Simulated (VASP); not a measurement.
Here is a VASP 6.6.1 calculation.

INCAR

```
SYSTEM = MoSe3
PREC = Accurate
ENCUT = 520
EDIFF = 1E-6
ISMEAR = 0
SIGMA = 0.1
LREAL = .False.
LASPH = .True.
NELM = 80
ALGO = Normal
ISIF = 2
LWAVE = .False.
LCHARG = .True.
GGA = PE
LELF = .True.
LVHAR = .True.
NBANDS = 24
```

File KPOINTS:

```
regular mesh
0
Gamma
  6 6 12
  0 0 0
```

POSCAR

```
MoSe3
1.0
    6.7000269825      0.0000000000      0.0000000000
   -3.3500134913      5.8023935729      0.0000000000
    0.0000000000      0.0000000000      3.0056092191
Mo Se
1 3
Direct
    0.0000000000      0.0000000000      0.0000000000
    0.2988249754      0.0000000000      0.5000000000
    0.0000000000      0.2988249754      0.5000000000
    0.7011750246      0.7011750246      0.5000000000
```

Potentials or basis: VASP PAW PBE potentials, release 64 (Mo_sv, Se).

Launch:

```bash
$ cat potpaw_PBE.64/Mo_sv/POTCAR potpaw_PBE.64/Se/POTCAR > POTCAR
$ mpirun -np 1 vasp_std > vasp.out
```

(1) Predict the band gap on the k mesh.

(2) What does it give for the pressure?

Results:

(1) zero (bands 16 and 17 overlap by 0.19 eV).

(2) 0.1 GPa.

The PBE single point behind this (4 atoms in its input) took 70 s of wall time on one MPI rank of Intel Xeon 6975P-C (Granite Rapids). The host was shared with other jobs, which can slow a run.
